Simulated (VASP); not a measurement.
**AlPH: single point with PBE+D3(BJ)**

AlPH, a slab with vacuum:

```
Al P H
1.0
     3.92631    0.00000    0.00000
    -1.96315    3.40028    0.00000
     0.00000    0.00000   17.00875
Al P H
1 1 1
Cartesian
  0.0000 2.2669 4.0088
  1.9632 1.1334 4.0000
  0.6544 1.8890 5.1888
```

| Quantity | Value |
| --- | --- |
| Program | VASP 6.6.1 |
| Task | single point |
| Functional | PBE |
| Dispersion | D3(BJ) |
| Potentials or basis | VASP PAW PBE potentials, release 64 (Al, P, H) |
| Cutoff | 400 eV |
| k mesh | 9 × 9 × 1 |
| Occupations | gaussian, width 0.05 eV |
| Spin | collinear spin |
| Starting moments | [0.0, 0.0, 1.0] μB |
| Dipole correction | yes |
| Further INCAR settings | ALGO = Normal; EDIFF = 1e-06; NBANDS = 16; NELMDL = -8 |

- Largest force: 4.714 eV/Å
- Net moment: 0.00 μB per cell
- Valence electrons inside the program's atomic spheres: Al 0.89; P 2.56; H 0.61
- Dispersion energy per atom: -0.103 eV

Forces in eV/Å, atoms in the order of the input:
```
Al  -2.154  1.244 -3.235
P    0.218 -0.126 -0.915
H    1.936 -1.118  4.150
```

Levels at points of the mesh, in eV from the Fermi level:
Spin up:
```
           k point  band 2  band 3  band 4  band 5  band 6  band 7  band 8  band 9
(0.00, 0.00, 0.00)   -5.31   -2.41   -2.09   -0.19    3.05    3.35    3.36    3.99
```
Spin down:
```csv
k point,band 1,band 2,band 3,band 4,band 5,band 6,band 7,band 8,band 9,band 10
"(0.00, 0.00, 0.00)",-12.23,-5.31,-2.41,-2.09,-0.19,3.05,3.35,3.36,3.99,4.73
```

Run time: 14 min on 1 thread of Intel Xeon 8259CL, on a shared host, peak memory 0.42 GiB.
